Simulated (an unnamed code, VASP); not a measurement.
# BAs: VASP beside the unnamed code

```
B As
1.0
     0.00000    2.38420    2.38420
     2.38420    0.00000    2.38420
     2.38420    2.38420    0.00000
B As
1 1
Direct
  0.00000 0.00000 0.00000
  0.25000 0.25000 0.25000
```

Alike in both runs: task single point; functional PBEsol; k mesh 10 × 10 × 10; occupations gaussian, width 0.02 eV; no spin polarisation.

|  | VASP | unnamed code |
| --- | --- | --- |
| version | VASP 6.6.1 | unnamed code |
| potentials or method | VASP PAW PBE potentials, release 64 (B, As) | scalar-relativistic, plane waves, PAW |
| plane-wave cutoff (eV) | 500 | 420 |
| valence electrons in the cell | 8 | 18 |

|  | VASP | unnamed code | unnamed code less VASP |
| --- | --- | --- | --- |
| gap on the k mesh at the Fermi level (eV) | 1.07 | 1.08 | +0.009 |
| least direct gap on the mesh (eV) | 3.25 | 3.25 | +0.004 |
| pressure (GPa) | 0.8 | 0.0 | -0.88 |

VASP's potentials were made for PBE, not for PBEsol. VASP's potentials hold 8 valence electrons a cell and the unnamed code's 18, so a difference there can come from the potentials and not from the codes.

Time and hardware:

|  | VASP | unnamed code |
| --- | --- | --- |
| wall time | not given | 2 s |
| run on | 1 core | 1 thread |
| processor | Intel Xeon 8259CL | Intel Xeon Platinum 8375C (Ice Lake) |
| launch command | `mpirun -np 1 vasp_std > vasp.out` | `dft run input.yaml --threads 1 --pin off --max-ram 1228MiB --backend cpu --events-out ev --progress --plain --runs-dir out` |

Each run was timed once on a host shared with other jobs, which can slow it. A run may also have computed things that aren't shown. The unnamed code was a development build.
